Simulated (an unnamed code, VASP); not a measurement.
**In3Se in VASP and in the unnamed code**

File INCAR:

```
SYSTEM = In3Se
ALGO = Normal
EDIFF = 1E-6
ENCUT = 500
GGA = PS
GGA_COMPAT = .FALSE.
ISIF = 2
ISMEAR = 0
IVDW = 12
LASPH = .TRUE.
LCHARG = .FALSE.
LREAL = .FALSE.
LWAVE = .FALSE.
NBANDS = 30
NELM = 120
PREC = Accurate
SIGMA = 0.15
```

Contents of KPOINTS:

```
k-points
0
G
  10 10 10
  0 0 0
```

File POSCAR:

```
In3Se
1.0
    4.5878535042      0.0000000000      0.0000000000
    0.0000000000      4.5878535042      0.0000000000
    0.0000000000      0.0000000000      4.5878535042
In Se
3 1
Direct
    0.0000000000      0.5000000000      0.5000000000
    0.5000000000      0.0000000000      0.5000000000
    0.5000000000      0.5000000000      0.0000000000
    0.0577971905     -0.0577971905      0.0000000000
```

Input for the unnamed code:

```yaml
crystal:
  lattice:
    - [4.5878535042, 0.0, 0.0]
    - [0.0, 4.5878535042, 0.0]
    - [0.0, 0.0, 4.5878535042]
  atoms:
    - { symbol: In, position: [0.0, 0.5, 0.5] }
    - { symbol: In, position: [0.5, 0.0, 0.5] }
    - { symbol: In, position: [0.5, 0.5, 0.0] }
    - { symbol: Se, position: [0.0577971905, -0.0577971905, 0.0] }
basis:
  ecutwfc: 420
kpoints:
  mp_grid: { grid: [10, 10, 10] }
hamiltonian:
  xc: pbesol
  dispersion: d3bj
scf:
  occupations: { method: gaussian, width: 0.15 }
output:
  forces: true
  stress: true
  eigenvalues: true
```

Change from the starting cell: all Se atoms moved +0.375 Å, as atom 4 along Cartesian [1 -1 0].

Alike in both runs: task single point; functional PBEsol; dispersion D3(BJ); k mesh 10 × 10 × 10; occupations gaussian, width 0.15 eV; no spin polarisation.

|  | VASP | unnamed code |
| --- | --- | --- |
| version | VASP 6.6.1 | unnamed code |
| potentials or method | VASP PAW PBE potentials, release 64 (In_d, Se) | scalar-relativistic, plane waves, PAW |
| plane-wave cutoff (eV) | 500 | 420 |
| valence electrons in the cell | 45 | 55 |

```tsv
	VASP	unnamed code	unnamed code less VASP
gap on the k mesh at the Fermi level (eV)	none	none	-
pressure (GPa)	0.9	0.8	0.00
traceless stress, the component that is largest in VASP (GPa)	0.34	0.34	0.000
rms of the force components (eV/Å)	0.198	0.194	-0.0033
```

VASP's potentials were made for PBE, not for PBEsol. Atom by atom the forces differ by 0.004 eV/Å (rms over components). A gap of «none» marks a metal or a gap that the smearing closes. VASP's potentials hold 45 valence electrons a cell and the unnamed code's 55, so a difference there can come from the potentials and not from the codes.

Time and hardware:

|  | VASP | unnamed code |
| --- | --- | --- |
| wall time | not given | 23 s |
| run on | 1 core | 1 thread |
| processor | virtual AMD Turin | Intel Xeon 6975P-C (Granite Rapids) |
| launch command | `mpirun -np 1 vasp_std > vasp.out` | `dft run input.yaml --threads 1 --pin off --max-ram 2560MiB --backend cpu --events-out ev --progress --plain --runs-dir out` |

Each run was timed once on a shared host, so it is rough. A run may also have computed things that aren't shown. The unnamed code was a development build. These times show the scale of the cost.
